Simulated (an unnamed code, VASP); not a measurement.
One calculation of Ga2As5, two programs

```
CELL_PARAMETERS angstrom
-3.19877 3.19877 3.74595
3.19877 -3.19877 3.74595
3.19877 3.19877 -3.74595
ATOMIC_POSITIONS crystal
Ga 0.25000 0.75000 0.50000
Ga 0.75000 0.25000 0.50000
As 0.63492 0.23138 0.86630
As 0.36508 0.76862 0.13370
As 0.76862 0.63492 0.40354
As 0.23138 0.36508 0.59646
As 0.00000 0.00000 0.00000
```

Change from the starting cell: species swapped into the Ga2Te5 type (I4/m, No. 87).

Alike in both runs: functional PBE; k mesh 4 × 4 × 4; occupations gaussian, width 0.2 eV; no spin polarisation.

The unnamed code relaxed the structure, and its values are those at the end. VASP's run is a single point on that final structure, the one shown.

|  | VASP | unnamed code |
| --- | --- | --- |
| version | VASP 6.6.1 | unnamed code |
| potentials or method | VASP PAW PBE potentials, release 64 (Ga_d, As), cutoff 500 eV | scalar-relativistic, plane waves, PAW |
| valence electrons in the cell | 51 | 101 |

```tsv
	VASP	unnamed code	unnamed code less VASP
gap on the k mesh at the Fermi level (eV)	none	none	-
pressure (GPa)	0.2	0.1	-0.14
rms of the force components (eV/Å)	0.005	0.003	-0.0018
```

A gap of «none» marks a metal or a gap that the smearing closes. VASP's potentials hold 51 valence electrons a cell and the unnamed code's 101, so a difference there can come from the potentials and not from the codes.

How long it took:

- unnamed code: 100 s of wall time on 1 thread of an Intel Xeon Platinum 8488C (Sapphire Rapids), started by `dft run input.yaml --threads 1 --pin off --max-ram 2560MiB --backend cpu --events-out ev --progress --plain --runs-dir out`.

Each run was timed once on a shared host, so it is rough. The unnamed code's time covers its whole relaxation, of 12 steps. The unnamed code was a development build.
